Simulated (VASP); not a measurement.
# ReSbP (P4/mmm) in VASP: single point with PBE

Aim: the single point of ReSbP with PBE.

Everything below comes from runs of VASP 6.6.1. Logs are shortened: lines on timing, memory, paths and dates and some standing lists are left out, and cuts for length are marked.

### 1 The cell of the first run

Symmetry: P4/mmm, No. 123, tetragonal system. Conventional cell: a = 3.687 Å, b = 3.687 Å, c = 5.171 Å, α = 90.00°, β = 90.00°, γ = 90.00°. Re (site symmetry 4/mmm) has 2 Sb at 2.59 Å within 3.4 Å. Within 3.4 Å of Sb (site symmetry 4/mmm) lie 2 Re at 2.59 Å and 4 P at 2.61 Å. Within 3.4 Å of P (site symmetry 4/mmm) lie 4 Sb at 2.61 Å.

The cell was generated, and may not be a known phase.

### 2 Single point, PBE

Contents of INCAR:

```
SYSTEM = ReSbP
ALGO = Normal
EDIFF = 1E-6
ENCUT = 600
GGA = PE
GGA_COMPAT = .False.
ISIF = 2
ISMEAR = 0
LASPH = .True.
LCHARG = .False.
LREAL = .False.
LWAVE = .False.
NBANDS = 16
NELM = 120
PREC = Accurate
SIGMA = 0.1
```

Contents of KPOINTS:

```
k-points
0
Gamma
  6 6 4
  0 0 0
```

Contents of POSCAR:

```
ReSbP
1.0
    3.6867665448      0.0000000000      0.0000000000
    0.0000000000      3.6867665448      0.0000000000
    0.0000000000      0.0000000000      5.1706474635
Re Sb P
1 1 1
Direct
    0.0000000000      0.0000000000      0.5000000000
    0.0000000000      0.0000000000      0.0000000000
    0.5000000000      0.5000000000      0.0000000000
```

Potentials or basis: VASP PAW PBE potentials, release 64 (Re, Sb, P).

The run is started by

```console
$ cat potpaw_PBE.64/Re/POTCAR potpaw_PBE.64/Sb/POTCAR potpaw_PBE.64/P/POTCAR > POTCAR
$ mpirun -np 1 vasp_std > vasp.out
```

OUTCAR:

```text
SYSTEM = ReSbP
   EDIFF = 1E-6
   ENCUT = 600
   GGA = PE
   ISIF = 2
   ISMEAR = 0
   LASPH = .True.
   LREAL = .False.
   NELM = 120
   PREC = Accurate

 ion  position               nearest neighbor table
   1  0.000  0.000  0.500-   2 2.59   2 2.59
   2  0.000  0.000  0.000-   1 2.59   1 2.59   3 2.61   3 2.61   3 2.61   3 2.61
   3  0.500  0.500  0.000-   2 2.61   2 2.61   2 2.61   2 2.61

  LATTYP: Found a simple tetragonal cell.
 ALAT       =     3.6867665448
 C/A-ratio  =     1.4024884409

  Lattice vectors:

 A1 = (   3.6867665448,   0.0000000000,   0.0000000000)
 A2 = (   0.0000000000,   3.6867665448,   0.0000000000)
 A3 = (   0.0000000000,   0.0000000000,   5.1706474635)

Analysis of symmetry for initial positions (statically):
=====================================================================
 Subroutine PRICEL returns:
 Original cell was already a primitive cell.

 Routine SETGRP: Setting up the symmetry group for a
 simple tetragonal supercell.

 Subroutine GETGRP returns: Found 16 space group operations
 (whereof 16 operations were pure point group operations)
 out of a pool of 16 trial point group operations.

The static configuration has the point symmetry D_4h.

Analysis of symmetry for dynamics (positions and initial velocities):
=====================================================================
 Subroutine PRICEL returns:
 Original cell was already a primitive cell.

 Routine SETGRP: Setting up the symmetry group for a
 simple tetragonal supercell.

 Subroutine GETGRP returns: Found 16 space group operations
 (whereof 16 operations were pure point group operations)
 out of a pool of 16 trial point group operations.

The dynamic configuration has the point symmetry D_4h.

 Subroutine INISYM returns: Found 16 space group operations
 (whereof 16 operations are pure point group operations),
 and found     1 'primitive' translations

----------------------------------------------------------------------------------------

                                     Primitive cell

  volume of cell :      70.2807

  direct lattice vectors                    reciprocal lattice vectors
     3.686766545  0.000000000  0.000000000     0.271240391  0.000000000  0.000000000
     0.000000000  3.686766545  0.000000000     0.000000000  0.271240391  0.000000000
     0.000000000  0.000000000  5.170647463     0.000000000  0.000000000  0.193399377

  length of vectors
     3.686766545  3.686766545  5.170647463     0.271240391  0.271240391  0.193399377
[... 84 lines left out ...]
   LREAL  =      F    real-space projection
   EDIFFG = 0.1E-04   stopping-criterion for IOM
   NSW    =      0    number of steps for IOM
   IBRION =     -1    ionic relax: 0-MD 1-quasi-New 2-CG
   NFREE  =      0    steps in history (QN), initial steepest desc. (CG)
   ISIF   =      2    stress and relaxation
   ISYM   =      2    0-nonsym 1-usesym 2-fastsym
   POTIM  = 0.5000    time-step for ionic-motion
   TEBEG  =    0.0;   TEEND  =   0.0 temperature during run
   PSTRESS=    0.0 pullay stress
   NELECT =      17.0000    total number of electrons
   NUPDOWN=      -1.0000    fix difference up-down
   EMIN   =  10.00;   EMAX   =-10.00  energy-range for DOS
   EFERMI =   0.00;   METHOD = LEGACY
   ISMEAR =     0;   SIGMA  =   0.10  broadening in eV -4-tet -1-fermi 0-gaus
   EFERMI_NEDOS =   21; number of points for ismear=-14 and -15
   IALGO  =     38    algorithm
   IMIX   =      4    mixing-type and parameters
     AMIX     =   0.40;   BMIX     =  1.00
     AMIX_MAG =   1.60;   BMIX_MAG =  1.00
  volume/ion in A,a.u.               =      23.43       158.09
  Fermi-wavevector in a.u.,A,eV,Ry     =   1.020029  1.927575 14.156299  1.040459
  Thomas-Fermi vector in A             =   2.153575
   LORBIT       =      0    0 simple, 1 ext, 2 COOP (PROOUT), +10 PAW based schemes
   GGA     = PE    functional components
   LHFCALC =     F    Hartree Fock is set to
   AEXX    =    0.0000 exact exchange contribution
   IVDW    =     0    specifies the selected vdW correction
   LEPSILON=     F    determine dielectric tensor
   LRPA    =     F    only Hartree local field effects (RPA)
 non-spin polarized calculation
 Gauss-broadening in eV      SIGMA  =   0.10
  energy-cutoff  :      600.00
  volume of cell :       70.28
 maximum number of plane-waves:      2389
 NGX is ok and might be reduce to    30

 number of electron      17.0000002 magnetization

 Free energy of the ion-electron system (eV)
  ---------------------------------------------------
  ext. energy  EPLUGINS =         0.00000000
  ---------------------------------------------------
  free energy    TOTEN  =       -15.67051771 eV

  energy without entropy =      -15.64476693  energy(sigma->0) =      -15.65764232

 E-fermi :   5.8246     XC(G=0): -10.2867

 val. band max:        5.8099412102   @ k =   0.5000   0.3333   0.5000
 cond. band min:       5.8262365655   @ k =   0.0000   0.0000   0.2500
 fundamental gap:      0.0162953553
 Fermi energy:         5.8246302465

 k-point     1 :       0.0000    0.0000    0.0000
  band No.  band energies     occupation
      1      -8.0877      2.00000
      2       0.4315      2.00000
      3       1.4254      2.00000
      4       2.2571      2.00000
      5       2.2571      2.00000
      6       3.1310      2.00000
[... 433 lines left out ...]
      3       0.7397      2.00000
      4       3.1014      2.00000
      5       4.2697      2.00000
      6       4.2876      2.00000
[... 8 lines left out ...]
     15      13.9364      0.00000
     16      14.1414      0.00000

 [... further k-points ...]

------------------------ aborting loop because EDIFF is reached ----------------------------------------

  FORCE on cell =-STRESS in cart. coord.  units (eV):
  Direction    XX          YY          ZZ          XY          YZ          ZX
  --------------------------------------------------------------------------------------
  -------------------------------------------------------------------------------------
  Total       -0.0062414     -0.0062414     -0.2472614      0.0000000      0.0000000      0.0000000
  in kB       -0.1422852     -0.1422852     -5.6367744      0.0000000      0.0000000      0.0000000
  external PRESSURE =      -1.9737816 kB  Pullay stress =       0.0000000 kB

 VOLUME and BASIS-vectors are now :
 -----------------------------------------------------------------------------
  energy-cutoff  :      600.00
  volume of cell :       70.28
      direct lattice vectors                 reciprocal lattice vectors
     3.686766545  0.000000000  0.000000000     0.271240391  0.000000000  0.000000000
     0.000000000  3.686766545  0.000000000     0.000000000  0.271240391  0.000000000
     0.000000000  0.000000000  5.170647463     0.000000000  0.000000000  0.193399377

 POSITION                                       TOTAL-FORCE (eV/Angst)
 -----------------------------------------------------------------------------------
      0.00000      0.00000      2.58532         0.000000      0.000000      0.000000
      0.00000      0.00000      0.00000         0.000000      0.000000      0.000000
      1.84338      1.84338      0.00000         0.000000      0.000000      0.000000
 -----------------------------------------------------------------------------------
    total drift:                                0.000000      0.000000      0.000000

  FREE ENERGIE OF THE ION-ELECTRON SYSTEM (eV)
  ---------------------------------------------------
  free  energy   TOTEN  =       -15.6705177084 eV

  energy  without entropy=      -15.6447669260  energy(sigma->0) =      -15.65764232
```

OSZICAR:

```text
N       E                     dE             d eps       ncg     rms          rms(c)
DAV:   1     0.569624212901E+02    0.56962E+02   -0.69343E+03  1440   0.104E+03
DAV:   2    -0.132302283087E+02   -0.70193E+02   -0.63750E+02  1560   0.197E+02
DAV:   3    -0.165142326392E+02   -0.32840E+01   -0.31338E+01  1512   0.427E+01
DAV:   4    -0.165625585076E+02   -0.48326E-01   -0.48118E-01  1192   0.450E+00
DAV:   5    -0.165643351801E+02   -0.17767E-02   -0.17740E-02  1608   0.103E+00    0.133E+01
DAV:   6    -0.168460818018E+02   -0.28175E+00   -0.54198E+00  1624   0.454E+01    0.653E+00
DAV:   7    -0.157645962978E+02    0.10815E+01   -0.36260E+00  1624   0.340E+01    0.486E+00
DAV:   8    -0.156734228960E+02    0.91173E-01   -0.34741E-01  1560   0.884E+00    0.626E-01
DAV:   9    -0.156706229991E+02    0.27999E-02   -0.98635E-03  1552   0.813E-01    0.323E-01
DAV:  10    -0.156704690153E+02    0.15398E-03   -0.16499E-03  1520   0.402E-01    0.933E-02
DAV:  11    -0.156705052437E+02   -0.36228E-04   -0.11706E-04  1544   0.134E-01    0.541E-02
DAV:  12    -0.156705191589E+02   -0.13915E-04   -0.26349E-05  1464   0.341E-02    0.111E-02
DAV:  13    -0.156705179985E+02    0.11604E-05   -0.27444E-06  1344   0.180E-02    0.375E-03
DAV:  14    -0.156705177084E+02    0.29019E-06   -0.35801E-07   960   0.738E-03
   1 F= -.15670518E+02 E0= -.15657642E+02  d E =-.257508E-01
```

stdout:

```text
POSCAR found type information on POSCAR ReSbP
 POSCAR found :  3 types and       3 ions
 scaLAPACK will be used
 LDA part: xc-table for (Slater+PW92), standard interpolation
 POSCAR, INCAR and KPOINTS ok, starting setup
 FFT: planning ... GRIDC
 FFT: planning ... GRID_SOFT
 FFT: planning ... GRID
 WAVECAR not read
 entering main loop
```

It used 56 s of CPU time on 1 thread of Intel Xeon 8481C, on a shared host.

What came out:

- Free energy: -15.6705 eV
- Pressure: -0.2 GPa
- Band gap on the k mesh: zero (an odd number of electrons rules out a gap without spin polarisation)

Levels at points of the mesh, in eV from the Fermi level:
```
           k point  band 7  band 8  band 9  band 10  band 11  band 12
(0.00, 0.00, 0.00)   -1.38   -0.32   -0.32     0.54     1.73     2.47
(0.50, 0.00, 0.00)   -0.55   -0.16    0.08     0.32     0.72     0.94
(0.50, 0.50, 0.00)   -1.04   -1.03   -0.59     1.07     1.08     3.80
(0.00, 0.00, 0.50)   -1.27    0.32    0.32     0.54     1.24     2.91
(0.50, 0.00, 0.50)   -1.31   -1.13   -0.11     1.33     1.35     2.05
(0.50, 0.50, 0.50)   -0.18   -0.18    0.81     1.07     1.58     1.58
```

Caveat: spin-orbit coupling is left out, which moves the levels of the heavy elements; an odd number of electrons without spin polarisation forces a metal; a magnetic or distorted state may lie lower.
